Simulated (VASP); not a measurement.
A run of VASP 6.6.1 is set up as follows.

Contents of POSCAR:

```
Ni
1.0
    0.0000000000      1.7447018648      1.7447018648
    1.7447018648      0.0000000000      1.7447018648
    1.7447018648      1.7447018648      0.0000000000
Ni
1
Direct
    0.0000000000      0.0000000000      0.0000000000
```

Contents of INCAR.step1:

```
SYSTEM = Ni
PREC = Accurate
ENCUT = 520
ISMEAR = -1
SIGMA = 0.1
LREAL = .False.
LASPH = .True.
NELM = 80
NBANDS = 11
GGA = PE
ALGO = Normal
EDIFF = 1E-4
LWAVE = .True.
LCHARG = .False.
```

INCAR.step2

```
SYSTEM = Ni
PREC = Accurate
ENCUT = 520
EDIFF = 1E-6
ISMEAR = -1
SIGMA = 0.1
LREAL = .False.
LASPH = .True.
NELM = 80
ALGO = Normal
ISIF = 2
LWAVE = .False.
LCHARG = .False.
METAGGA = R2SCAN
LMIXTAU = .True.
NBANDS = 11
ISTART = 1
```

KPOINTS

```
regular mesh
0
Gamma
  16 16 16
  0 0 0
```

Potentials or basis: VASP PAW PBE potentials, release 64 (Ni).

Command:

```console
$ cat potpaw_PBE.64/Ni/POTCAR > POTCAR
$ cp INCAR.step1 INCAR
$ mpirun -np 1 vasp_std > vasp.out
$ cp INCAR.step2 INCAR
$ mpirun -np 1 vasp_std > vasp.out
```

Predict the band gap on the k mesh.

zero (bands 5 and 6 overlap by 1.10 eV).

Predict the pressure.

-3.6 GPa.

Caveat: the cell stands under tension; the PAW data sets were made with another functional, which shifts forces and pressure a little; the run has no spin polarisation. Spin polarisation is off, so any magnetic state and its effect on volume and gap are missing.

Timing: the r2SCAN single point behind this took 50 s of wall time on one MPI rank of AMD EPYC 7R13 (Zen 3). The host was shared with other jobs, which can slow a run.
